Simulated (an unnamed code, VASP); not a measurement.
# Sb3Se in VASP and in the unnamed code

Contents of INCAR:

```
SYSTEM = Sb3Se
PREC     = Accurate       ! precision mode
ENCUT    = 600            ! plane-wave cutoff, eV
EDIFF    = 1E-6           ! SCF threshold, eV
ISMEAR   = 0              ! smearing method
SIGMA    = 0.1            ! smearing width, eV
LREAL    = .FALSE.        ! projectors in reciprocal space
LASPH    = .TRUE.         ! aspherical terms in the spheres
NELM     = 100            ! most SCF steps
ALGO     = Normal         ! electronic algorithm
ISIF     = 3              ! what is computed and relaxed
LWAVE    = .FALSE.        ! write WAVECAR
LCHARG   = .FALSE.        ! write CHGCAR
GGA      = PE             ! functional
IBRION   = 2              ! ionic algorithm
NSW      = 100            ! ionic steps
EDIFFG   = -0.01          ! ionic threshold
```

File KPOINTS:

```
Automatic mesh
0
G
  12 12 12
  0 0 0
```

POSCAR

```
Sb3Se
1.0
    0.0000000000      3.7227699746      3.7227699746
    3.7227699746      0.0000000000      3.7227699746
    3.7227699746      3.7227699746      0.0000000000
Sb Se
3 1
Direct
    0.5000000000      0.5000000000      0.5000000000
    0.7500000000      0.7500000000      0.7500000000
    0.2500000000      0.2500000000      0.2500000000
    0.0000000000      0.0000000000      0.0000000000
```

Input for the unnamed code:

```yaml
crystal:
  lattice:
    - [0.0, 3.7227699746, 3.7227699746]
    - [3.7227699746, 0.0, 3.7227699746]
    - [3.7227699746, 3.7227699746, 0.0]
  atoms:
    - { symbol: Sb, position: [0.5, 0.5, 0.5] }
    - { symbol: Sb, position: [0.75, 0.75, 0.75] }
    - { symbol: Sb, position: [0.25, 0.25, 0.25] }
    - { symbol: Se, position: [0.0, 0.0, 0.0] }
basis:
  ecutwfc: 420
kpoints:
  mp_grid: { grid: [12, 12, 12] }
hamiltonian:
  xc: pbe
scf:
  occupations: { method: gaussian, width: 0.1 }
output:
  forces: true
  stress: true
  eigenvalues: true
  write_density: true
  write_potential: true
  elf: true
  volumetric_format: npy
relax:
  adjacent_minimum: "off"
  f_tol: 0.01
  max_steps: 80
  cell: { stress_tol: 0.05 }
```

Change from the starting cell: species swapped into the SmMg3 type (Fm-3m, No. 225).

Alike in both runs: task relaxation of cell and atoms; functional PBE; k mesh 12 × 12 × 12; occupations gaussian, width 0.1 eV; no spin polarisation.

|  | VASP | unnamed code |
| --- | --- | --- |
| version | VASP 6.6.1 | unnamed code |
| potentials or method | VASP PAW PBE potentials, release 64 (Sb, Se) | scalar-relativistic, plane waves, PAW |
| plane-wave cutoff (eV) | 600 | 420 |
| valence electrons in the cell | 21 | 61 |

The unnamed code gave:

| Property | Result |
| --- | --- |
| gap on the k mesh at the Fermi level, each at its own relaxed structure (eV) | none |
| relaxed volume (Å³/atom) | 25.53 |
| relaxed length of the cell vector where the two differ most in proportion (Å) | 5.247 |

What did VASP give for the same quantities?

gap on the k mesh at the Fermi level, each at its own relaxed structure (eV): none; relaxed volume (Å³/atom): 25.47; relaxed length of the cell vector where the two differ most in proportion (Å): 5.243.

A gap of «none» marks a metal or a gap that the smearing closes. VASP's potentials hold 21 valence electrons a cell and the unnamed code's 61, so a difference there can come from the potentials and not from the codes.

Neither program's run includes spin-orbit coupling.

How long it took:

|  | VASP | unnamed code |
| --- | --- | --- |
| wall time | not given | 69 s |
| run on | 1 core | 1 thread |
| processor | AMD EPYC 7R43 (Zen 3) | Arm Neoverse V1 |
| launch command | `mpirun -np 1 vasp_std > vasp.out` | `dft run input.yaml --threads 1 --pin off --max-ram 2560MiB --backend cpu --events-out ev --progress --plain --runs-dir out` |

Each run was timed once on a shared host, so it is rough. The unnamed code's time covers its whole relaxation, of 4 steps. The unnamed code was a development build.
